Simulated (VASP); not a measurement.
# Ga26BiAs27 (a cell with a defect) in VASP: single point with PBE

Aim: the single point of Ga26BiAs27 (a cell with a defect) with PBE.

All numbers are computed with VASP 6.6.1; they aren't measurements. Logs are shortened: lines on timing, memory, paths and dates and some standing lists are left out, and cuts for length are marked.

## (1) The cell of the first run

The cell holds a defect, 54 atoms: a = 11.993 Å, b = 11.993 Å, c = 11.993 Å, α = 60.00°, β = 60.00°, γ = 60.00°.

## (2) Single point, PBE

INCAR

```
  PREC = Accurate
  ENCUT = 520
  EDIFF = 1E-6
  ISMEAR = -1
  SIGMA = 0.01
  LREAL = Auto
  LASPH = True
  NELM = 80
  ALGO = Normal
  ISIF = 2
  LWAVE = False
  LCHARG = False
  GGA = PE
  NBANDS = 277
  LUSENCCL = False
```

KPOINTS

```
regular mesh
0
Gamma
  2 2 2
```

POSCAR

```
Ga26BiAs27
1.0
    0.0000000000      8.4805500000      8.4805500000
    8.4805500000      0.0000000000      8.4805500000
    8.4805500000      8.4805500000      0.0000000000
Bi Ga As
1 26 27
Direct
    0.0000000000      0.0000000000      0.0000000000
   -0.0011951642     -0.0011951642      0.3387746648
   -0.0011951642     -0.0011951642      0.6636156635
   -0.0011951642      0.3387746648     -0.0011951642
   -0.0005820627      0.3335273542      0.3335273542
   -0.0011951642      0.3387746648      0.6636156635
   -0.0011951642      0.6636156635     -0.0011951642
   -0.0011951642      0.6636156635      0.3387746648
   -0.0002126489      0.6667375496      0.6667375496
    0.3387746648     -0.0011951642     -0.0011951642
    0.3335273542     -0.0005820627      0.3335273542
    0.3387746648     -0.0011951642      0.6636156635
    0.3335273542      0.3335273542     -0.0005820627
    0.3335273542      0.3335273542      0.3335273542
    0.3335918277      0.3335918277      0.6664081723
    0.3387746648      0.6636156635     -0.0011951642
    0.3335918277      0.6664081723      0.3335918277
    0.3335918277      0.6664081723      0.6664081723
    0.6636156635     -0.0011951642     -0.0011951642
    0.6636156635     -0.0011951642      0.3387746648
    0.6667375496     -0.0002126489      0.6667375496
    0.6636156635      0.3387746648     -0.0011951642
    0.6664081723      0.3335918277      0.3335918277
    0.6664081723      0.3335918277      0.6664081723
    0.6667375496      0.6667375496     -0.0002126489
    0.6664081723      0.6664081723      0.3335918277
    0.6667375496      0.6667375496      0.6667375496
    0.0933812486      0.0933812486      0.0933812486
    0.0835459015      0.0835459015      0.4164540985
    0.0933812486      0.0933812486      0.7198562543
    0.0835459015      0.4164540985      0.0835459015
    0.0835459015      0.4164540985      0.4164540985
    0.0837277919      0.4168798932      0.7496961574
    0.0933812486      0.7198562543      0.0933812486
    0.0837277919      0.7496961574      0.4168798932
    0.0837277919      0.7496961574      0.7496961574
    0.4164540985      0.0835459015      0.0835459015
    0.4164540985      0.0835459015      0.4164540985
    0.4168798932      0.0837277919      0.7496961574
    0.4164540985      0.4164540985      0.0835459015
    0.4166994280      0.4166994280      0.4166994280
    0.4166994280      0.4166994280      0.7499017160
    0.4168798932      0.7496961574      0.0837277919
    0.4166994280      0.7499017160      0.4166994280
    0.4168798932      0.7496961574      0.7496961574
    0.7198562543      0.0933812486      0.0933812486
    0.7496961574      0.0837277919      0.4168798932
    0.7496961574      0.0837277919      0.7496961574
    0.7496961574      0.4168798932      0.0837277919
    0.7499017160      0.4166994280      0.4166994280
    0.7496961574      0.4168798932      0.7496961574
    0.7496961574      0.7496961574      0.0837277919
    0.7496961574      0.7496961574      0.4168798932
    0.7500000000      0.7500000000      0.7500000000
```

Potentials or basis: VASP PAW PBE potentials, release 64 (Bi_d, Ga_d, As).

On the command line:

```sh
$ cat potpaw_PBE.64/Bi_d/POTCAR potpaw_PBE.64/Ga_d/POTCAR potpaw_PBE.64/As/POTCAR > POTCAR
$ mpirun -np 1 vasp_std > vasp.out
```

OUTCAR:

```text
PREC = Accurate
   ENCUT = 520
   EDIFF = 1E-6
   ISMEAR = -1
   LREAL = Auto
   LASPH = True
   NELM = 80
   ISIF = 2
   GGA = PE

 ion  position               nearest neighbor table
   1  0.000  0.000  0.000-  30 2.74  34 2.74  46 2.74  28 2.74
   2  0.999  0.999  0.339-  28 2.42  29 2.42  35 2.44  47 2.44
   3  0.999  0.999  0.664-  30 2.42  29 2.42  36 2.44  48 2.44
   4  0.999  0.339  0.999-  28 2.42  31 2.42  33 2.44  49 2.44
   5  0.999  0.334  0.334-  50 2.44  31 2.45  29 2.45  32 2.45
   6  0.999  0.339  0.664-  30 2.42  32 2.42  33 2.44  51 2.44
[... 46 lines left out ...]
  53  0.750  0.750  0.417-   8 2.44  20 2.44  27 2.45  26 2.45
  54  0.750  0.750  0.750-   9 2.45  21 2.45  25 2.45  27 2.45

  LATTYP: Found a face centered cubic cell.
 ALAT       =    16.9611000000

  Lattice vectors:

 A1 = (   0.0000000000,   8.4805500000,   8.4805500000)
 A2 = (   8.4805500000,   0.0000000000,   8.4805500000)
 A3 = (   8.4805500000,   8.4805500000,   0.0000000000)

Analysis of symmetry for initial positions (statically):
=====================================================================
 Subroutine PRICEL returns:
 Original cell was already a primitive cell.

 Routine SETGRP: Setting up the symmetry group for a
 face centered cubic supercell.

 Subroutine GETGRP returns: Found 24 space group operations
 (whereof 24 operations were pure point group operations)
 out of a pool of 48 trial point group operations.

The static configuration has the point symmetry T_d .

Analysis of symmetry for dynamics (positions and initial velocities):
=====================================================================
 Subroutine PRICEL returns:
 Original cell was already a primitive cell.

 Routine SETGRP: Setting up the symmetry group for a
 face centered cubic supercell.

 Subroutine GETGRP returns: Found 24 space group operations
 (whereof 24 operations were pure point group operations)
 out of a pool of 48 trial point group operations.

The dynamic configuration has the point symmetry T_d .

 Subroutine INISYM returns: Found 24 space group operations
 (whereof 24 operations are pure point group operations),
 and found     1 'primitive' translations

----------------------------------------------------------------------------------------

                                     Primitive cell

  volume of cell :    1219.8377

  direct lattice vectors                    reciprocal lattice vectors
     0.000000000  8.480550000  8.480550000    -0.058958440  0.058958440  0.058958440
     8.480550000  0.000000000  8.480550000     0.058958440 -0.058958440  0.058958440
     8.480550000  8.480550000  0.000000000     0.058958440  0.058958440 -0.058958440

  length of vectors
    11.993308826 11.993308826 11.993308826     0.102119014  0.102119014  0.102119014

  position of ions in fractional coordinates (direct lattice)
     0.000000000  0.000000000  0.000000000
     0.998804836  0.998804836  0.338774665
     0.998804836  0.998804836  0.663615664
     0.998804836  0.338774665  0.998804836
     0.999417937  0.333527354  0.333527354
     0.998804836  0.338774665  0.663615664
[... 46 lines left out ...]
     0.749696157  0.749696157  0.416879893
     0.750000000  0.750000000  0.750000000

  ion indices of the primitive-cell ions
   primitive index   ion index
                 1           1
                 2           2
                 3           3
                 4           4
                 5           5
                 6           6
[... 46 lines left out ...]
                53          53
                54          54

----------------------------------------------------------------------------------------

 KPOINTS: regular mesh

Automatic generation of k-mesh.
 Grid dimensions read from file:
 generate k-points for:    2    2    2

 Generating k-lattice:

  Cartesian coordinates                     Fractional coordinates (reciprocal lattice)
    -0.029479220  0.029479220  0.029479220     0.500000000  0.000000000  0.000000000
     0.029479220 -0.029479220  0.029479220     0.000000000  0.500000000  0.000000000
     0.029479220  0.029479220 -0.029479220     0.000000000  0.000000000  0.500000000

  Length of vectors
     0.051059507  0.051059507  0.051059507

  Shift w.r.t. Gamma in fractional coordinates (k-lattice)
     0.000000000  0.000000000  0.000000000

 Subroutine IBZKPT returns following result:
 ===========================================

 Found      3 irreducible k-points:

 Following reciprocal coordinates:
            Coordinates               Weight
  0.000000  0.000000  0.000000      1.000000
  0.500000  0.000000  0.000000      4.000000
  0.500000  0.500000  0.000000      3.000000
   k-points           NKPTS =      3   k-points in BZ     NKDIM =      3   number of bands    NBANDS=    277
   number of dos      NEDOS =    301   number of ions     NIONS =     54
   total plane-waves  NPLWV = 729000
   dimension x,y,z NGX =    90 NGY =   90 NGZ =   90
   dimension x,y,z NGXF=   180 NGYF=  180 NGZF=  180
   ions per type =               1  26  27
   NGX,Y,Z   is equivalent  to a cutoff of  12.48, 12.48, 12.48 a.u.
   NGXF,Y,Z  is equivalent  to a cutoff of  24.95, 24.95, 24.95 a.u.
 SYSTEM =  unknown system
   PREC   = accura    normal or accurate (medium, high low for compatibility)
   ISTART =      0    job   : 0-new  1-cont  2-samecut
   ICHARG =      2    charge: 1-file 2-atom 10-const
   ISPIN  =      1    spin polarized calculation?
   LNONCOLLINEAR =      F non collinear calculations
   LSORBIT =      F    spin-orbit coupling
   LASPH  =      T    aspherical Exc in radial PAW
   ENCUT  =  520.0 eV  38.22 Ry    6.18 a.u.  22.30 22.30 22.30*2*pi/ulx,y,z
   NELM   =     80;   NELMIN=  2; NELMDL= -5     # of ELM steps
   EDIFF  = 0.1E-05   stopping-criterion for ELM
   LREAL  =      T    real-space projection
   EDIFFG = 0.1E-04   stopping-criterion for IOM
   NSW    =      0    number of steps for IOM
   IBRION =     -1    ionic relax: 0-MD 1-quasi-New 2-CG
   NFREE  =      0    steps in history (QN), initial steepest desc. (CG)
   ISIF   =      2    stress and relaxation
   ISYM   =      2    0-nonsym 1-usesym 2-fastsym
   POTIM  = 0.5000    time-step for ionic-motion
   TEBEG  =    0.0;   TEEND  =   0.0 temperature during run
   PSTRESS=    0.0 pullay stress
   NELECT =     488.0000    total number of electrons
   NUPDOWN=      -1.0000    fix difference up-down
   EMIN   =  10.00;   EMAX   =-10.00  energy-range for DOS
   EFERMI =   0.00;   METHOD = LEGACY
   ISMEAR =    -1;   SIGMA  =   0.01  broadening in eV -4-tet -1-fermi 0-gaus
   EFERMI_NEDOS =   21; number of points for ismear=-14 and -15
   IALGO  =     38    algorithm
   IMIX   =      4    mixing-type and parameters
     AMIX     =   0.40;   BMIX     =  1.00
     AMIX_MAG =   1.60;   BMIX_MAG =  1.00
  volume/ion in A,a.u.               =      22.59       152.44
  Fermi-wavevector in a.u.,A,eV,Ry     =   1.206278  2.279535 19.797929  1.455107
  Thomas-Fermi vector in A             =   2.341950
   LORBIT       =      0    0 simple, 1 ext, 2 COOP (PROOUT), +10 PAW based schemes
   GGA     = PE    functional components
   LHFCALC =     F    Hartree Fock is set to
   AEXX    =    0.0000 exact exchange contribution
   IVDW    =     0    specifies the selected vdW correction
   LEPSILON=     F    determine dielectric tensor
   LRPA    =     F    only Hartree local field effects (RPA)
 non-spin polarized calculation
  energy-cutoff  :      520.00
  volume of cell :     1219.84
 maximum number of plane-waves:     32916
 NGX is ok and might be reduce to    90

 number of electron     487.9999940 magnetization

 Free energy of the ion-electron system (eV)
  ---------------------------------------------------
  ext. energy  EPLUGINS =         0.00000000
  ---------------------------------------------------
  free energy    TOTEN  =      -220.54902890 eV

  energy without entropy =     -220.54425504  energy(sigma->0) =     -220.54664197

 E-fermi :   4.8857     XC(G=0):  -9.6253

 val. band max:        4.8787343918   @ k =   0.5000   0.5000   0.0000
 cond. band min:       5.2149986396   @ k =   0.0000   0.0000   0.0000
 fundamental gap:      0.3362642477
 Fermi energy:         4.8856658637

 k-point     1 :       0.0000    0.0000    0.0000
  band No.  band energies     occupation
      1     -18.5739      2.00000
      2     -18.5739      2.00000
      3     -18.5739      2.00000
      4     -18.5418      2.00000
      5     -18.5418      2.00000
      6     -10.8219      2.00000
[... 248 lines left out ...]
    255       5.5044      0.00000
    256       5.5044      0.00000

 k-point     2 :       0.5000    0.0000    0.0000
  band No.  band energies     occupation
      1     -18.5739      2.00000
      2     -18.5739      2.00000
      3     -18.5739      2.00000
      4     -18.5418      2.00000
      5     -18.5418      2.00000
      6     -10.8284      2.00000
[... 248 lines left out ...]
    255       6.4254      0.00000
    256       6.4529      0.00000

 k-point     3 :       0.5000    0.5000    0.0000
  band No.  band energies     occupation
      1     -18.5739      2.00000
      2     -18.5739      2.00000
      3     -18.5739      2.00000
      4     -18.5418      2.00000
      5     -18.5418      2.00000
      6     -10.8336      2.00000
[... 248 lines left out ...]
    255       6.5102      0.00000
    256       6.6117      0.00000
 [bands above 256 left out]

------------------------ aborting loop because EDIFF is reached ----------------------------------------

  FORCE on cell =-STRESS in cart. coord.  units (eV):
  Direction    XX          YY          ZZ          XY          YZ          ZX
  --------------------------------------------------------------------------------------
  -------------------------------------------------------------------------------------
  Total       38.9769431     38.9769431     38.9769431     -0.0000000      0.0000000      0.0000000
  in kB       51.1936747     51.1936747     51.1936747     -0.0000000      0.0000000      0.0000000
  external PRESSURE =      51.1936747 kB  Pullay stress =       0.0000000 kB

 VOLUME and BASIS-vectors are now :
 -----------------------------------------------------------------------------
  energy-cutoff  :      520.00
  volume of cell :     1219.84
      direct lattice vectors                 reciprocal lattice vectors
     0.000000000  8.480550000  8.480550000    -0.058958440  0.058958440  0.058958440
     8.480550000  0.000000000  8.480550000     0.058958440 -0.058958440  0.058958440
     8.480550000  8.480550000  0.000000000     0.058958440  0.058958440 -0.058958440

 POSITION                                       TOTAL-FORCE (eV/Angst)
 -----------------------------------------------------------------------------------
      0.00000      0.00000      0.00000        -0.000000      0.000000      0.000000
     11.34341     11.34341     16.94083         0.001304      0.001304     -0.013903
     14.09824     14.09824     16.94083        -0.001304     -0.001304     -0.013903
     11.34341     16.94083     11.34341         0.001304     -0.013903      0.001304
      5.65699     11.30411     11.30411        -0.001008      0.001008      0.001008
      8.50082     14.09824     11.34341         0.013903     -0.001304      0.001304
[... 46 lines left out ...]
      9.89321      9.89321     12.71567        -0.003858     -0.003858     -0.007337
     12.72082     12.72082     12.72082        -0.000000      0.000000      0.000000
 -----------------------------------------------------------------------------------
    total drift:                                0.000038      0.000038      0.000038

  FREE ENERGIE OF THE ION-ELECTRON SYSTEM (eV)
  ---------------------------------------------------
  free  energy   TOTEN  =      -220.5490288953 eV

  energy  without entropy=     -220.5442550391  energy(sigma->0) =     -220.54664197
```

Wall time 2.7 min (1 × NVIDIA H100 80GB with 1 thread of Intel Xeon 8481C, shared host); peak memory 2.1 GiB.

What came out:

- Free energy: -220.5490 eV
- Pressure: 5.1 GPa
- Largest force: 0.014 eV/Å
- Band gap on the k mesh: zero (bands 244 and 245 overlap by 0.23 eV)

Forces on the atoms (eV/Å):
```
Bi   0.000  0.000  0.000
Ga   0.001  0.001 -0.014
Ga  -0.001 -0.001 -0.014
Ga   0.001 -0.014  0.001
Ga  -0.001  0.001  0.001
Ga   0.014 -0.001  0.001
Ga  -0.001 -0.014 -0.001
Ga   0.014  0.001 -0.001
Ga   0.000  0.000  0.000
Ga  -0.014  0.001  0.001
Ga   0.001 -0.001  0.001
Ga  -0.001  0.014  0.001
Ga   0.001  0.001 -0.001
Ga  -0.001 -0.001 -0.001
Ga   0.000  0.000  0.003
Ga  -0.001  0.001  0.014
Ga   0.000  0.003  0.000
Ga  -0.003  0.000  0.000
Ga  -0.014 -0.001 -0.001
Ga   0.001  0.014 -0.001
Ga   0.000  0.000  0.000
Ga   0.001 -0.001  0.014
Ga   0.003  0.000  0.000
Ga   0.000 -0.003  0.000
Ga   0.000  0.000  0.000
Ga   0.000  0.000 -0.003
Ga   0.000  0.000  0.000
As  -0.002 -0.002 -0.002
As   0.000  0.000  0.013
As   0.002  0.002 -0.002
As   0.000  0.013  0.000
As  -0.013  0.000  0.000
As  -0.004  0.004  0.007
As   0.002 -0.002  0.002
As  -0.004  0.007  0.004
As  -0.007  0.004  0.004
As   0.013  0.000  0.000
As   0.000 -0.013  0.000
As   0.004 -0.004  0.007
As   0.000  0.000 -0.013
As  -0.001 -0.001 -0.001
As   0.001  0.001 -0.001
As   0.004  0.007 -0.004
As   0.001 -0.001  0.001
As  -0.007 -0.004 -0.004
As  -0.002  0.002  0.002
As   0.007 -0.004  0.004
As   0.004 -0.007  0.004
As   0.007  0.004 -0.004
As  -0.001  0.001  0.001
As  -0.004 -0.007 -0.004
As   0.004  0.004 -0.007
As  -0.004 -0.004 -0.007
As   0.000  0.000  0.000
```

Caveat: spin-orbit coupling is left out, which moves the levels of the heavy elements.

The gap in the log of VASP goes by the Fermi energy; the results here count the filled bands.